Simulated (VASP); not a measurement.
# CoAg2O2 (R-3m) in VASP: single point with PBEsol

Aim: the single point of CoAg2O2 with PBEsol.

Program: VASP 6.6.1. These are calculated values, not measurements. Logs are shortened: lines on timing, memory, paths and dates and some standing lists are left out, and cuts for length are marked.

### Step 1. The cell of the first run

Symmetry: R-3m, No. 166, trigonal system. The conventional cell has a = 2.914 Å, b = 2.914 Å, c = 24.084 Å, α = 90.00°, β = 90.00°, γ = 120.00°. Within 3.4 Å of Ag (site symmetry 3m) lie 3 O at 2.50 Å and 9 Ag at 2.82 to 2.91 Å and 3 Co at 3.34 Å. O (site symmetry 3m) has 3 Co at 1.97 Å and 3 Ag at 2.50 Å and 3 O at 2.66 Å within 2.7 Å. Within 2.6 Å of Co (site symmetry -3m) lie 6 O at 1.97 Å.

### Step 2. Single point, PBEsol

File INCAR:

```
PREC = Accurate
ENCUT = 600
EDIFF = 1E-6
ISMEAR = -1
SIGMA = 0.0691
LREAL = F
LASPH = T
NELM = 120
ALGO = Normal
ISIF = 2
LWAVE = F
LCHARG = T
GGA = PS
LELF = T
LVHAR = T
NBANDS = 30
GGA_COMPAT = F
```

File KPOINTS:

```
regular mesh
0
Gamma
  7 7 7
```

File POSCAR:

```
CoAg2O2
1.0
    2.9139012700      0.0000000000      0.0000000000
   -1.4569506300      2.5235149800      0.0000000000
   -1.4569506300      0.8411713300      8.0279184500
Ag O Co
2 2 1
Direct
    0.2137000000      0.7863000000      0.6411000000
    0.7863000000      0.2137000000      0.3589000000
    0.3762000000      0.6238000000      0.1286000000
    0.6238000000      0.3762000000      0.8714000000
    0.0000000000      0.0000000000      0.0000000000
```

Potentials or basis: VASP PAW PBE potentials, release 64 (Ag, O, Co).

The run is started by

```sh
$ cat potpaw_PBE.64/Ag/POTCAR potpaw_PBE.64/O/POTCAR potpaw_PBE.64/Co/POTCAR > POTCAR
$ mpirun -np 1 vasp_std > vasp.out
```

OUTCAR:

```text
PREC = Accurate
   ENCUT = 600
   EDIFF = 1E-6
   ISMEAR = -1
   LREAL = F
   LASPH = T
   NELM = 120
   ISIF = 2
   GGA = PS

 ion  position               nearest neighbor table
   1  0.214  0.786  0.641-   4 2.50   4 2.50   4 2.50   2 2.82   2 2.82   2 2.82   5 3.34   5 3.34
                             5 3.34
   2  0.786  0.214  0.359-   3 2.50   3 2.50   3 2.50   1 2.82   1 2.82   1 2.82   5 3.34   5 3.34
                             5 3.34
   3  0.376  0.624  0.129-   5 1.97   5 1.97   5 1.97   2 2.50   2 2.50   2 2.50
   4  0.624  0.376  0.871-   5 1.97   5 1.97   5 1.97   1 2.50   1 2.50   1 2.50
   5  0.000  0.000  0.000-   3 1.97   4 1.97   4 1.97   3 1.97   4 1.97   3 1.97   1 3.34   2 3.34
                             1 3.34   2 3.34   2 3.34   1 3.34

  LATTYP: Found a trigonal (rhomboedric) cell.
 ALAT       =     8.2023017987
 COS(alpha) =     0.9368971705

  Lattice vectors:

 A1 = (   0.0000000000,  -1.6823436500,   8.0279184500)
 A2 = (   1.4569506400,   0.8411713300,   8.0279184500)
 A3 = (  -1.4569506300,   0.8411713300,   8.0279184500)

Analysis of symmetry for initial positions (statically):
=====================================================================
 Subroutine PRICEL returns:
 Original cell was already a primitive cell.

 Routine SETGRP: Setting up the symmetry group for a
 trigonal (rhombohedral) supercell.

 Subroutine GETGRP returns: Found 12 space group operations
 (whereof 12 operations were pure point group operations)
 out of a pool of 12 trial point group operations.

The static configuration has the point symmetry D_3d.

Analysis of symmetry for dynamics (positions and initial velocities):
=====================================================================
 Subroutine PRICEL returns:
 Original cell was already a primitive cell.

 Routine SETGRP: Setting up the symmetry group for a
 trigonal (rhombohedral) supercell.

 Subroutine GETGRP returns: Found 12 space group operations
 (whereof 12 operations were pure point group operations)
 out of a pool of 12 trial point group operations.

The dynamic configuration has the point symmetry D_3d.

 Subroutine INISYM returns: Found 12 space group operations
 (whereof 12 operations are pure point group operations),
 and found     1 'primitive' translations

----------------------------------------------------------------------------------------

[... 98 lines left out ...]
   EDIFF  = 0.1E-05   stopping-criterion for ELM
   LREAL  =      F    real-space projection
   EDIFFG = 0.1E-04   stopping-criterion for IOM
   NSW    =      0    number of steps for IOM
   IBRION =     -1    ionic relax: 0-MD 1-quasi-New 2-CG
   NFREE  =      0    steps in history (QN), initial steepest desc. (CG)
   ISIF   =      2    stress and relaxation
   ISYM   =      2    0-nonsym 1-usesym 2-fastsym
   POTIM  = 0.5000    time-step for ionic-motion
   TEBEG  =    0.0;   TEEND  =   0.0 temperature during run
   PSTRESS=    0.0 pullay stress
   NELECT =      43.0000    total number of electrons
   NUPDOWN=      -1.0000    fix difference up-down
   EMIN   =  10.00;   EMAX   =-10.00  energy-range for DOS
   EFERMI =   0.00;   METHOD = LEGACY
   ISMEAR =    -1;   SIGMA  =   0.07  broadening in eV -4-tet -1-fermi 0-gaus
   EFERMI_NEDOS =   21; number of points for ismear=-14 and -15
   IALGO  =     38    algorithm
   IMIX   =      4    mixing-type and parameters
     AMIX     =   0.40;   BMIX     =  1.00
     AMIX_MAG =   1.60;   BMIX_MAG =  1.00
  volume/ion in A,a.u.               =      11.81        79.67
  Fermi-wavevector in a.u.,A,eV,Ry     =   1.473001  2.783569 29.521002  2.169732
  Thomas-Fermi vector in A             =   2.587947
   LORBIT       =      0    0 simple, 1 ext, 2 COOP (PROOUT), +10 PAW based schemes
   GGA     = PS    functional components
   LHFCALC =     F    Hartree Fock is set to
   AEXX    =    0.0000 exact exchange contribution
   IVDW    =     0    specifies the selected vdW correction
   LEPSILON=     F    determine dielectric tensor
   LRPA    =     F    only Hartree local field effects (RPA)
 non-spin polarized calculation
  energy-cutoff  :      600.00
  volume of cell :       59.03
 maximum number of plane-waves:      1988
   NGX = 11   NGY = 11   NGZ = 33

 number of electron      43.0000000 magnetization

 Free energy of the ion-electron system (eV)
  ---------------------------------------------------
  ext. energy  EPLUGINS =         0.00000000
  ---------------------------------------------------
  free energy    TOTEN  =       -27.47102751 eV

  energy without entropy =      -27.43806076  energy(sigma->0) =      -27.45454413

 E-fermi :   7.4912     XC(G=0): -12.6062

 val. band max:        7.4582568085   @ k =   0.1429  -0.4286   0.2857
 cond. band min:       7.5396907861   @ k =   0.2857   0.1429  -0.0000
 fundamental gap:      0.0814339776
 Fermi energy:         7.4912470475

 k-point     1 :       0.0000    0.0000    0.0000
  band No.  band energies     occupation
      1     -12.2464      2.00000
      2     -10.8709      2.00000
      3      -0.0853      2.00000
      4       1.4860      2.00000
      5       2.3196      2.00000
      6       2.3196      2.00000
[... 781 lines left out ...]
     29      17.4939      0.00000
     30      18.3406      0.00000

 [... further k-points ...]

------------------------ aborting loop because EDIFF is reached ----------------------------------------

  FORCE on cell =-STRESS in cart. coord.  units (eV):
  Direction    XX          YY          ZZ          XY          YZ          ZX
  --------------------------------------------------------------------------------------
  -------------------------------------------------------------------------------------
  Total       -3.6895968     -3.6896040     -1.8235512     -0.0000000      0.0000001     -0.0000000
  in kB     -100.1395929   -100.1397879    -49.4931253     -0.0000002      0.0000020     -0.0000000
  external PRESSURE =     -83.2575020 kB  Pullay stress =       0.0000000 kB

 VOLUME and BASIS-vectors are now :
 -----------------------------------------------------------------------------
  energy-cutoff  :      600.00
  volume of cell :       59.03
      direct lattice vectors                 reciprocal lattice vectors
     2.913901270  0.000000000  0.000000000     0.343182527  0.198136331  0.041521772
    -1.456950630  2.523514980  0.000000000     0.000000000  0.396272663 -0.041521747
    -1.456950630  0.841171330  8.027918450     0.000000000  0.000000000  0.124565291

 POSITION                                       TOTAL-FORCE (eV/Angst)
 -----------------------------------------------------------------------------------
     -1.45695      2.52351      5.14670        -0.000000      0.000000     -0.369669
      1.45695      0.84117      2.88122         0.000000     -0.000000      0.369669
      0.00000      1.68234      1.03239        -0.000000      0.000000     -1.354666
      0.00000      1.68234      6.99553         0.000000     -0.000000      1.354666
      0.00000      0.00000      0.00000        -0.000000      0.000000      0.000000
 -----------------------------------------------------------------------------------
    total drift:                               -0.000000      0.000000      0.000000

  FREE ENERGIE OF THE ION-ELECTRON SYSTEM (eV)
  ---------------------------------------------------
  free  energy   TOTEN  =       -27.4710275084 eV

  energy  without entropy=      -27.4380607566  energy(sigma->0) =      -27.45454413
```

stdout:

```text
POSCAR found type information on POSCAR AgO Co
 POSCAR found :  3 types and       5 ions
 scaLAPACK will be used
 -----------------------------------------------------------------------------
|                                                                             |
|                                                                             |
|     You enforced a specific xc type in the INCAR file but a different       |
|     I HOPE YOU KNOW WHAT YOU ARE DOING!                                     |
|                                                                             |
 -----------------------------------------------------------------------------

 LDA part: xc-table for (Slater+PW92), standard interpolation
 POSCAR, INCAR and KPOINTS ok, starting setup
 FFT: planning ... GRIDC
 FFT: planning ... GRID_SOFT
 FFT: planning ... GRID
 WAVECAR not read
 entering main loop
```

Wall time 2 min (1 thread of Intel Xeon (Emerald Rapids), shared host); peak memory 0.25 GiB.

What came out:

```
Free energy            : -27.4710 eV
Pressure               : -8.3 GPa
Largest force          : 1.355 eV/Å
Band gap on the k mesh : zero (an odd number of electrons rules out a gap without spin polarisation)
```

Forces in eV/Å, atoms in the order of the input:
```
Ag   0.000  0.000 -0.370
Ag   0.000  0.000  0.370
O    0.000  0.000 -1.355
O    0.000  0.000  1.355
Co   0.000  0.000  0.000
```

Stress tensor (GPa, compression positive):
```
-10.01   0.00   0.00
  0.00 -10.01   0.00
  0.00   0.00  -4.95
```

Levels at points of the mesh, in eV from the Fermi level:
```csv
k point,band 20,band 21,band 22,band 23,band 24,band 25
"(0.00, 0.00, 0.00)",-1.17,-1.17,-0.28,1.67,1.67,2.52
```

Caveat: the stress differs along the axes, from -10 to -5 GPa; the PAW data sets were made with another functional, which shifts forces and pressure a little; the run has no spin polarisation.

The gap in the log of VASP goes by the Fermi energy; the results here count the filled bands.